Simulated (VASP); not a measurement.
TePb, 2 atoms in the cell. It takes space group Fm-3m (No. 225, cubic). The conventional cell has a = 6.404 Å, b = 6.404 Å, c = 6.404 Å, α = 90.00°, β = 90.00°, γ = 90.00°. Within 4.2 Å of Te (site symmetry m-3m) lie 6 Pb at 3.20 Å. Within 4.2 Å of Pb (site symmetry m-3m) lie 6 Te at 3.20 Å. 

| Property | Result |
| --- | --- |
| Program | VASP 6.6.1 |
| Task | single point |
| Functional | PBE |
| Dispersion | D3(BJ) |
| Potentials or basis | VASP PAW PBE potentials, release 64 (Te, Pb_d) |
| Cutoff | 500 eV |
| k mesh | 8 × 8 × 8 |
| Occupations | gaussian, width 0.02 eV |
| Spin | no spin polarisation |
| Dipole correction | no |
| Further INCAR settings | ALGO = Normal; EDIFF = 1e-06; NBANDS = 17 |

Potentials or basis: VASP PAW PBE potentials, release 64 (Te, Pb_d).

Command:

```console
$ cat potpaw_PBE.64/Te/POTCAR potpaw_PBE.64/Pb_d/POTCAR > POTCAR
$ mpirun -np 1 vasp_std > vasp.out
```

Hardware: 1 thread of Intel(R) Xeon(R) Platinum 8259CL CPU @ 2.50GHz (Skylake/Cascade Lake), on a shared host.

Task: Estimate the wall time of this run.

Result: Run time: 26 s on 1 thread of Intel(R) Xeon(R) Platinum 8259CL CPU @ 2.50GHz (Skylake/Cascade Lake), with other jobs on the host, peak memory 0.22 GiB. Counts: scf iterations 12, k points 29.
